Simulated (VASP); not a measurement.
# Ga2AsP (P-4m2) in VASP: further runs

The runs below take Ga2AsP through single point, with r2SCAN, HSE06, PBE.

Everything below comes from runs of VASP 6.6.1. Logs are shortened: lines on timing, memory, paths and dates and some standing lists are left out, and cuts for length are marked.

## 1. The cell of the first run

Symmetry: P-4m2, No. 115, tetragonal system. Conventional cell: a = 3.727 Å, b = 3.727 Å, c = 5.792 Å, α = 90.00°, β = 90.00°, γ = 90.00°. Within 3.1 Å of P (site symmetry -4m2) lie 4 Ga at 2.33 Å. Within 3.1 Å of Ga (site symmetry 2mm) lie 2 P at 2.33 Å and 2 As at 2.39 Å. As (site symmetry -4m2) has 4 Ga at 2.39 Å within 3.2 Å.

## 2. Single point, r2SCAN (epitaxial xy strain -5.2%)

POSCAR

```
Ga2AsP
1.0
    3.7272920778      0.0000000000      0.0000000000
    0.0000000000      3.7272920778      0.0000000000
    0.0000000000      0.0000000000      5.7917950785
P Ga As
1 2 1
Direct
    0.0000000000      0.0000000000      0.0000000000
    0.0000000000      0.5000000000      0.7585251816
    0.5000000000      0.0000000000      0.2414748184
    0.5000000000      0.5000000000      0.5000000000
```

INCAR.step1

```
SYSTEM = Ga2AsP
PREC = Accurate
ENCUT = 520
ISMEAR = 0
SIGMA = 0.01
LREAL = .FALSE.
LASPH = .TRUE.
NELM = 100
NBANDS = 26
GGA = PE
ALGO = Normal
EDIFF = 1E-4
LWAVE = .TRUE.
LCHARG = .FALSE.
```

INCAR.step2

```
SYSTEM = Ga2AsP
PREC = Accurate
ENCUT = 520
EDIFF = 1E-7
ISMEAR = 0
SIGMA = 0.01
LREAL = .FALSE.
LASPH = .TRUE.
NELM = 100
ALGO = Normal
ISIF = 2
LWAVE = .FALSE.
LCHARG = .FALSE.
METAGGA = R2SCAN
LMIXTAU = .TRUE.
NBANDS = 26
ISTART = 1
```

KPOINTS

```
regular mesh
0
G
  6 6 6
  0 0 0
```

Potentials or basis: VASP PAW PBE potentials, release 64 (P, Ga_d, As).

Command:

```console
$ cat potpaw_PBE.64/P/POTCAR potpaw_PBE.64/Ga_d/POTCAR potpaw_PBE.64/As/POTCAR > POTCAR
$ cp INCAR.step1 INCAR
$ mpirun -np 1 vasp_std > vasp.out
$ cp INCAR.step2 INCAR
$ mpirun -np 1 vasp_std > vasp.out
```

OUTCAR:

```text
SYSTEM = Ga2AsP
   PREC = Accurate
   ENCUT = 520
   EDIFF = 1E-7
   ISMEAR = 0
   LREAL = .FALSE.
   LASPH = .TRUE.
   NELM = 100
   ISIF = 2
   METAGGA = R2SCAN
   ISTART = 1

 ion  position               nearest neighbor table
   1  0.000  0.000  0.000-   2 2.33   3 2.33   2 2.33   3 2.33
   2  0.000  0.500  0.759-   1 2.33   1 2.33   4 2.39   4 2.39
   3  0.500  0.000  0.241-   1 2.33   1 2.33   4 2.39   4 2.39
   4  0.500  0.500  0.500-   2 2.39   3 2.39   3 2.39   2 2.39

  LATTYP: Found a simple tetragonal cell.
 ALAT       =     3.7272920778
 C/A-ratio  =     1.5538881734

  Lattice vectors:

 A1 = (   3.7272920778,   0.0000000000,   0.0000000000)
 A2 = (   0.0000000000,   3.7272920778,   0.0000000000)
 A3 = (   0.0000000000,   0.0000000000,   5.7917950785)

Analysis of symmetry for initial positions (statically):
=====================================================================
 Subroutine PRICEL returns:
 Original cell was already a primitive cell.

 Routine SETGRP: Setting up the symmetry group for a
 simple tetragonal supercell.

 Subroutine GETGRP returns: Found  8 space group operations
 (whereof  8 operations were pure point group operations)
 out of a pool of 16 trial point group operations.

The static configuration has the point symmetry D_2d.

Analysis of symmetry for dynamics (positions and initial velocities):
=====================================================================
 Subroutine PRICEL returns:
 Original cell was already a primitive cell.

 Routine SETGRP: Setting up the symmetry group for a
 simple tetragonal supercell.

 Subroutine GETGRP returns: Found  8 space group operations
 (whereof  8 operations were pure point group operations)
 out of a pool of 16 trial point group operations.

The dynamic configuration has the point symmetry D_2d.

 Subroutine INISYM returns: Found  8 space group operations
 (whereof  8 operations are pure point group operations),
 and found     1 'primitive' translations

----------------------------------------------------------------------------------------

                                     Primitive cell

  volume of cell :      80.4637

  direct lattice vectors                    reciprocal lattice vectors
     3.727292078  0.000000000  0.000000000     0.268291290  0.000000000  0.000000000
     0.000000000  3.727292078  0.000000000     0.000000000  0.268291290  0.000000000
     0.000000000  0.000000000  5.791795078     0.000000000  0.000000000  0.172658042

  length of vectors
     3.727292078  3.727292078  5.791795078     0.268291290  0.268291290  0.172658042

  position of ions in fractional coordinates (direct lattice)
     0.000000000  0.000000000  0.000000000
     0.000000000  0.500000000  0.758525182
     0.500000000  0.000000000  0.241474818
     0.500000000  0.500000000  0.500000000

  ion indices of the primitive-cell ions
   primitive index   ion index
                 1           1
                 2           2
                 3           3
                 4           4

----------------------------------------------------------------------------------------

 KPOINTS: regular mesh

Automatic generation of k-mesh.
 Grid dimensions read from file:
 generate k-points for:    6    6    6

 Generating k-lattice:

  Cartesian coordinates                     Fractional coordinates (reciprocal lattice)
     0.044715215  0.000000000  0.000000000     0.166666667  0.000000000  0.000000000
     0.000000000  0.044715215  0.000000000     0.000000000  0.166666667  0.000000000
     0.000000000  0.000000000  0.028776340     0.000000000  0.000000000  0.166666667

  Length of vectors
     0.044715215  0.044715215  0.028776340

  Shift w.r.t. Gamma in fractional coordinates (k-lattice)
     0.000000000  0.000000000  0.000000000

 Subroutine IBZKPT returns following result:
 ===========================================

 Found     40 irreducible k-points:

 Following reciprocal coordinates:
            Coordinates               Weight
  0.000000  0.000000  0.000000      1.000000
  0.166667  0.000000  0.000000      4.000000
  0.333333  0.000000  0.000000      4.000000
  0.500000  0.000000  0.000000      2.000000
  0.166667  0.166667  0.000000      4.000000
  0.333333  0.166667  0.000000      8.000000
[... 16 lines left out ...]
  0.333333  0.000000  0.333333      8.000000
  0.500000  0.000000  0.333333      4.000000
 [... further k-points ...]
   k-points           NKPTS =     40   k-points in BZ     NKDIM =     40   number of bands    NBANDS=     26
   number of dos      NEDOS =    301   number of ions     NIONS =      4
   total plane-waves  NPLWV =  37632
   dimension x,y,z NGX =    28 NGY =   28 NGZ =   48
   dimension x,y,z NGXF=    56 NGYF=   56 NGZF=   96
   ions per type =               1   2   1
   NGX,Y,Z   is equivalent  to a cutoff of  12.49, 12.49, 13.78 a.u.
   NGXF,Y,Z  is equivalent  to a cutoff of  24.98, 24.98, 27.56 a.u.
 SYSTEM =  Ga2AsP
   PREC   = accura    normal or accurate (medium, high low for compatibility)
   ISTART =      1    job   : 0-new  1-cont  2-samecut
   ICHARG =      0    charge: 1-file 2-atom 10-const
   ISPIN  =      1    spin polarized calculation?
   LNONCOLLINEAR =      F non collinear calculations
   LSORBIT =      F    spin-orbit coupling
   LASPH  =      T    aspherical Exc in radial PAW
   ENCUT  =  520.0 eV  38.22 Ry    6.18 a.u.   6.93  6.93 10.77*2*pi/ulx,y,z
   NELM   =    100;   NELMIN=  2; NELMDL=  0     # of ELM steps
   EDIFF  = 0.1E-06   stopping-criterion for ELM
   LREAL  =      F    real-space projection
   EDIFFG = 0.1E-05   stopping-criterion for IOM
   NSW    =      0    number of steps for IOM
   IBRION =     -1    ionic relax: 0-MD 1-quasi-New 2-CG
   NFREE  =      0    steps in history (QN), initial steepest desc. (CG)
   ISIF   =      2    stress and relaxation
   ISYM   =      2    0-nonsym 1-usesym 2-fastsym
   POTIM  = 0.5000    time-step for ionic-motion
   TEBEG  =    0.0;   TEEND  =   0.0 temperature during run
   PSTRESS=    0.0 pullay stress
   NELECT =      36.0000    total number of electrons
   NUPDOWN=      -1.0000    fix difference up-down
   EMIN   =  10.00;   EMAX   =-10.00  energy-range for DOS
   EFERMI =   0.00;   METHOD = LEGACY
   ISMEAR =     0;   SIGMA  =   0.01  broadening in eV -4-tet -1-fermi 0-gaus
   EFERMI_NEDOS =   21; number of points for ismear=-14 and -15
   IALGO  =     38    algorithm
   IMIX   =      4    mixing-type and parameters
     AMIX     =   0.40;   BMIX     =  1.00
     AMIX_MAG =   1.60;   BMIX_MAG =  1.00
  volume/ion in A,a.u.               =      20.12       135.75
  Fermi-wavevector in a.u.,A,eV,Ry     =   1.252110  2.366144 21.330918  1.567778
  Thomas-Fermi vector in A             =   2.386025
   LORBIT       =      0    0 simple, 1 ext, 2 COOP (PROOUT), +10 PAW based schemes
   METAGGA = R2SCAN    functional components
   LHFCALC =     F    Hartree Fock is set to
   AEXX    =    0.0000 exact exchange contribution
   IVDW    =     0    specifies the selected vdW correction
   LEPSILON=     F    determine dielectric tensor
   LRPA    =     F    only Hartree local field effects (RPA)
 non-spin polarized calculation
 Gauss-broadening in eV      SIGMA  =   0.01
  energy-cutoff  :      520.00
  volume of cell :       80.46
 maximum number of plane-waves:      2188
 NGX is ok and might be reduce to    28
   NGX = 13   NGY = 13   NGZ = 21

 number of electron      36.0000001 magnetization

 Free energy of the ion-electron system (eV)
  ---------------------------------------------------
  ext. energy  EPLUGINS =         0.00000000
  ---------------------------------------------------
  free energy    TOTEN  =       -48.25112524 eV

  energy without entropy =      -48.25112524  energy(sigma->0) =      -48.25112524

 E-fermi :   5.0437     XC(G=0): -10.7091

 val. band max:        4.9532776615   @ k =   0.0000   0.0000   0.0000
 cond. band min:       5.9046251725   @ k =   0.5000   0.5000   0.0000
 fundamental gap:      0.9513475110
 Fermi energy:         5.0437237426

 k-point     1 :       0.0000    0.0000    0.0000
  band No.  band energies     occupation
      1     -10.7088      2.00000
      2     -10.5782      2.00000
      3     -10.5508      2.00000
      4     -10.5508      2.00000
      5     -10.4836      2.00000
      6     -10.4836      2.00000
[... 18 lines left out ...]
     25      13.6673      0.00000
     26      14.2897      0.00000

 k-point     2 :       0.1667    0.0000    0.0000
  band No.  band energies     occupation
      1     -10.7013      2.00000
      2     -10.5799      2.00000
      3     -10.5678      2.00000
      4     -10.5458      2.00000
      5     -10.4980      2.00000
      6     -10.4876      2.00000
[... 18 lines left out ...]
     25      14.2549      0.00000
     26      14.2556      0.00000

 k-point     3 :       0.3333    0.0000    0.0000
  band No.  band energies     occupation
      1     -10.6872      2.00000
      2     -10.6321      2.00000
      3     -10.5485      2.00000
      4     -10.5328      2.00000
      5     -10.5198      2.00000
      6     -10.4991      2.00000
[... 18 lines left out ...]
     25      12.5693      0.00000
     26      12.8072      0.00000

 k-point     4 :       0.5000    0.0000    0.0000
  band No.  band energies     occupation
      1     -10.6693      2.00000
      2     -10.6683      2.00000
      3     -10.5372      2.00000
      4     -10.5307      2.00000
      5     -10.5177      2.00000
      6     -10.5137      2.00000
[... 18 lines left out ...]
     25      10.9911      0.00000
     26      11.4499      0.00000
[... 496 lines left out ...]
      1     -10.6810      2.00000
      2     -10.6268      2.00000
      3     -10.5448      2.00000
      4     -10.5331      2.00000
      5     -10.5133      2.00000
      6     -10.5037      2.00000
[... 18 lines left out ...]
     25      11.6215      0.00000
     26      12.7959      0.00000

 k-point    23 :       0.3333    0.0000    0.3333
  band No.  band energies     occupation
      1     -10.6777      2.00000
      2     -10.6509      2.00000
      3     -10.5462      2.00000
      4     -10.5304      2.00000
      5     -10.5284      2.00000
      6     -10.5119      2.00000
[... 18 lines left out ...]
     25      12.7858      0.00000
     26      13.4076      0.00000

 k-point    24 :       0.5000    0.0000    0.3333
  band No.  band energies     occupation
      1     -10.6733      2.00000
      2     -10.6725      2.00000
      3     -10.5420      2.00000
      4     -10.5356      2.00000
      5     -10.5222      2.00000
      6     -10.5203      2.00000
[... 18 lines left out ...]
     25      13.2765      0.00000
     26      13.7457      0.00000

 [... further k-points ...]
[... 5 lines left out ...]
  --------------------------------------------------------------------------------------
  -------------------------------------------------------------------------------------
  Total        4.3364112      4.3364112      0.0613446      0.0000000      0.0000000      0.0000000
  in kB       86.3457576     86.3457576      1.2214822      0.0000000      0.0000000      0.0000000
  external PRESSURE =      57.9709991 kB  Pullay stress =       0.0000000 kB

 VOLUME and BASIS-vectors are now :
 -----------------------------------------------------------------------------
  energy-cutoff  :      520.00
  volume of cell :       80.46
      direct lattice vectors                 reciprocal lattice vectors
     3.727292078  0.000000000  0.000000000     0.268291290  0.000000000  0.000000000
     0.000000000  3.727292078  0.000000000     0.000000000  0.268291290  0.000000000
     0.000000000  0.000000000  5.791795078     0.000000000  0.000000000  0.172658042

 POSITION                                       TOTAL-FORCE (eV/Angst)
 -----------------------------------------------------------------------------------
      0.00000      0.00000      0.00000        -0.000000     -0.000000      0.000000
      0.00000      1.86365      4.39322        -0.000000     -0.000000      0.020823
      1.86365      0.00000      1.39857         0.000000     -0.000000     -0.020823
      1.86365      1.86365      2.89590        -0.000000      0.000000      0.000000
 -----------------------------------------------------------------------------------
    total drift:                                0.000000      0.000000      0.000000

  FREE ENERGIE OF THE ION-ELECTRON SYSTEM (eV)
  ---------------------------------------------------
  free  energy   TOTEN  =       -48.2511252383 eV

  energy  without entropy=      -48.2511252383  energy(sigma->0) =      -48.25112524
```

Run time: 2.8 min. Hardware: 1 thread of AMD EPYC 9R45 (Zen 5), shared host; peak memory 0.22 GiB.

What came out:

```yaml
Free_energy: -48.2511 eV
Pressure: 5.8 GPa
Largest_force: 0.021 eV/Å
Band_gap_on_the_k_mesh: 0.95 eV (least direct gap 1.77 eV)
```

Forces on the atoms (eV/Å):
```
P    0.000  0.000  0.000
Ga   0.000  0.000  0.021
Ga   0.000  0.000 -0.021
As   0.000  0.000  0.000
```

Stress tensor (GPa, compression positive):
```
8.63 0.00 0.00
0.00 8.63 0.00
0.00 0.00 0.12
```

Caveat: the cell differs from its parent crystal (epitaxial xy strain -5.2%); the cell stands under pressure; the PAW data sets were made with another functional, which shifts forces and pressure a little. A k mesh can miss the band edges.

## 3. Single point, HSE06 (epitaxial xy strain -5.2%)

POSCAR is that of step 2.

INCAR.step1

```
ALGO = Normal
EDIFF = 1E-5
ENCUT = 520
GGA = PE
ISIF = 2
ISMEAR = 0
LASPH = T
LCHARG = F
LREAL = F
LWAVE = T
NBANDS = 26
NELM = 100
PREC = Accurate
SIGMA = 0.01
```

INCAR.step2

```
ALGO = Normal
EDIFF = 1E-7
ENCUT = 520
GGA = PE
HFSCREEN = 0.2079
ISIF = 2
ISMEAR = 0
ISTART = 1
LASPH = T
LCHARG = F
LHFCALC = T
LREAL = F
LWAVE = F
NBANDS = 26
NELM = 100
PREC = Accurate
PRECFOCK = Normal
SIGMA = 0.01
```

KPOINTS

```
k-points
0
Gamma
  4 4 4
```

Potentials or basis: VASP PAW PBE potentials, release 64 (P, Ga_d, As).

Command:

```console
$ cat potpaw_PBE.64/P/POTCAR potpaw_PBE.64/Ga_d/POTCAR potpaw_PBE.64/As/POTCAR > POTCAR
$ cp INCAR.step1 INCAR
$ mpirun -np 1 vasp_std > vasp.out
$ cp INCAR.step2 INCAR
$ mpirun -np 1 vasp_std > vasp.out
```

OUTCAR:

```text
EDIFF = 1E-7
   ENCUT = 520
   GGA = PE
   HFSCREEN = 0.2079
   ISIF = 2
   ISMEAR = 0
   ISTART = 1
   LASPH = T
   LHFCALC = T
   LREAL = F
   NELM = 100
   PREC = Accurate
   PRECFOCK = Normal

 ion  position               nearest neighbor table
   1  0.000  0.000  0.000-   2 2.33   3 2.33   2 2.33   3 2.33
   2  0.000  0.500  0.759-   1 2.33   1 2.33   4 2.39   4 2.39
   3  0.500  0.000  0.241-   1 2.33   1 2.33   4 2.39   4 2.39
[... 724 lines left out ...]
  Direction    XX          YY          ZZ          XY          YZ          ZX
  --------------------------------------------------------------------------------------
  -------------------------------------------------------------------------------------
  Total        4.8676920      4.8676920      0.0928550      0.0000000      0.0000000      0.0000000
  in kB       96.9245142     96.9245142      1.8489103      0.0000000      0.0000000      0.0000000
  external PRESSURE =      65.2326462 kB  Pullay stress =       0.0000000 kB

 VOLUME and BASIS-vectors are now :
 -----------------------------------------------------------------------------
  energy-cutoff  :      520.00
  volume of cell :       80.46
      direct lattice vectors                 reciprocal lattice vectors
     3.727292078  0.000000000  0.000000000     0.268291290  0.000000000  0.000000000
     0.000000000  3.727292078  0.000000000     0.000000000  0.268291290  0.000000000
     0.000000000  0.000000000  5.791795078     0.000000000  0.000000000  0.172658042

 POSITION                                       TOTAL-FORCE (eV/Angst)
 -----------------------------------------------------------------------------------
      0.00000      0.00000      0.00000         0.000000      0.000000      0.000000
      0.00000      1.86365      4.39322         0.000000      0.000000     -0.005866
      1.86365      0.00000      1.39857         0.000000     -0.000000      0.005866
      1.86365      1.86365      2.89590         0.000000      0.000000      0.000000
 -----------------------------------------------------------------------------------
    total drift:                               -0.000000     -0.000003     -0.000018

  FREE ENERGIE OF THE ION-ELECTRON SYSTEM (eV)
  ---------------------------------------------------
  free  energy   TOTEN  =       -20.2552169013 eV

  energy  without entropy=      -20.2552169013  energy(sigma->0) =      -20.25521690
```

OUTCAR.step1:

```text
EDIFF = 1E-5
   ENCUT = 520
   GGA = PE
   ISIF = 2
[... 744 lines left out ...]
      0.00000      0.00000      0.00000         0.000000      0.000000      0.000000
      0.00000      1.86365      4.39322        -0.000000      0.000000      0.075577
      1.86365      0.00000      1.39857         0.000000     -0.000000     -0.075577
      1.86365      1.86365      2.89590         0.000000     -0.000000      0.000000
 -----------------------------------------------------------------------------------
    total drift:                                0.000000      0.000000      0.000000

  FREE ENERGIE OF THE ION-ELECTRON SYSTEM (eV)
  ---------------------------------------------------
  free  energy   TOTEN  =       -16.8891932174 eV

  energy  without entropy=      -16.8891932174  energy(sigma->0) =      -16.88919322
```

OSZICAR.step1:

```text
N       E                     dE             d eps       ncg     rms          rms(c)
DAV:   1     0.242302834850E+03    0.24230E+03   -0.17032E+04   958   0.205E+03
DAV:   2     0.112222351698E+02   -0.23108E+03   -0.22184E+03  1000   0.450E+02
DAV:   3    -0.164957767678E+02   -0.27718E+02   -0.27416E+02  1182   0.122E+02
DAV:   4    -0.173606030741E+02   -0.86483E+00   -0.86171E+00  1098   0.223E+01
DAV:   5    -0.173806118157E+02   -0.20009E-01   -0.19996E-01  1190   0.318E+00    0.548E+00
DAV:   6    -0.169401208204E+02    0.44049E+00   -0.70171E-01  1354   0.124E+01    0.329E+00
DAV:   7    -0.168870306238E+02    0.53090E-01   -0.36694E-01  1112   0.332E+00    0.134E+00
DAV:   8    -0.168893043682E+02   -0.22737E-02   -0.63396E-02  1150   0.320E+00    0.215E-01
DAV:   9    -0.168889251471E+02    0.37922E-03   -0.92468E-03  1200   0.170E+00    0.663E-02
DAV:  10    -0.168890669499E+02   -0.14180E-03   -0.12117E-03  1080   0.338E-01    0.378E-02
DAV:  11    -0.168891962129E+02   -0.12926E-03   -0.23466E-04  1182   0.888E-02    0.220E-02
DAV:  12    -0.168891932174E+02    0.29955E-05   -0.14117E-05   842   0.332E-02
   1 F= -.16889193E+02 E0= -.16889193E+02  d E =-.624547E-14
```

Run time: 63 min. Hardware: 1 thread of AMD EPYC 9R45 (Zen 5), shared host; peak memory 0.32 GiB.

What came out:

```
Free energy            : -20.2552 eV
Pressure               : 6.5 GPa
Largest force          : 0.006 eV/Å
Band gap on the k mesh : 1.31 eV (least direct gap 2.19 eV)
```

Forces in eV/Å, atoms in the order of the input:
```
P    0.000  0.000  0.000
Ga   0.000  0.000 -0.006
Ga   0.000  0.000  0.006
As   0.000  0.000  0.000
```

Stress tensor (GPa, compression positive):
```
9.69 0.00 0.00
0.00 9.69 0.00
0.00 0.00 0.18
```

Caveat: the k points lie up to 0.42 Å⁻¹ apart; the cell differs from its parent crystal (epitaxial xy strain -5.2%); the PAW data sets were made with another functional, which shifts forces and pressure a little.

(Continued in part 2 of 2.)
